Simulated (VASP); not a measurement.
PtSeS4:

```
Pt Se S
1.0
     3.54279    0.00000    0.00000
    -1.77139    3.06814    0.00000
     0.00000    0.00000   12.86567
Pt Se S
1 1 4
Direct
  0.00000 0.00000 0.50000
  0.00000 0.00000 0.00000
  0.66667 0.33333 0.59433
  0.66667 0.33333 0.11260
  0.33333 0.66667 0.88740
  0.33333 0.66667 0.40567
```

* Program: VASP 6.6.1
* Task: relaxation of shape and atoms at fixed volume
* Functional: PBE
* Potentials or basis: VASP PAW PBE potentials, release 64 (Pt, Se, S)
* Cutoff: 500 eV
* k mesh: 12 × 12 × 2
* Occupations: gaussian, width 0.02 eV
* Spin: no spin polarisation

At the start: pressure 2.4 GPa; volume 23.31 Å³/atom.

Q: Where does the relaxation end?

A: Over 8 steps the energy falls by 4.7 meV/atom; space group P-3m1 (No. 164, to 0.1 Å) before and after.

The path:
```tsv
step	energy change (eV)	largest force (eV/Å)	pressure (GPa)	volume (Å³)
1	0.0000	0.3823	2.41	139.85
2	-0.0168	0.1594	1.48	139.85
3	-0.0231	0.1223	0.38	139.85
4	-0.0231	0.1002	0.47	139.85
5	-0.0265	0.0569	0.30	139.85
6	-0.0280	0.0151	0.06	139.85
7	-0.0280	0.0178	0.09	139.85
8	-0.0280	0.0025	0.08	139.85
```

Final structure:
```
Pt Se S
1.0
     3.57494    0.00000    0.00000
    -1.78747    3.09599    0.00000
     0.00000    0.00000   12.63527
Pt Se S
1 1 4
Direct
  0.00000 0.00000 0.50000
  0.00000 0.00000 0.00000
  0.66667 0.33333 0.59695
  0.66667 0.33333 0.11576
  0.33333 0.66667 0.88424
  0.33333 0.66667 0.40305
```

Caveat: this functional lacks dispersion, which binds layers or chains, so the pressure and a relaxed spacing across them are unreliable.

Run time: the PBE cell relaxation behind this (6 atoms in its input) took 13 min on one MPI rank of virtual AMD Turin. Launch command: `mpirun -np 1 vasp_std > vasp.out`. The host was shared, so the time is rough.
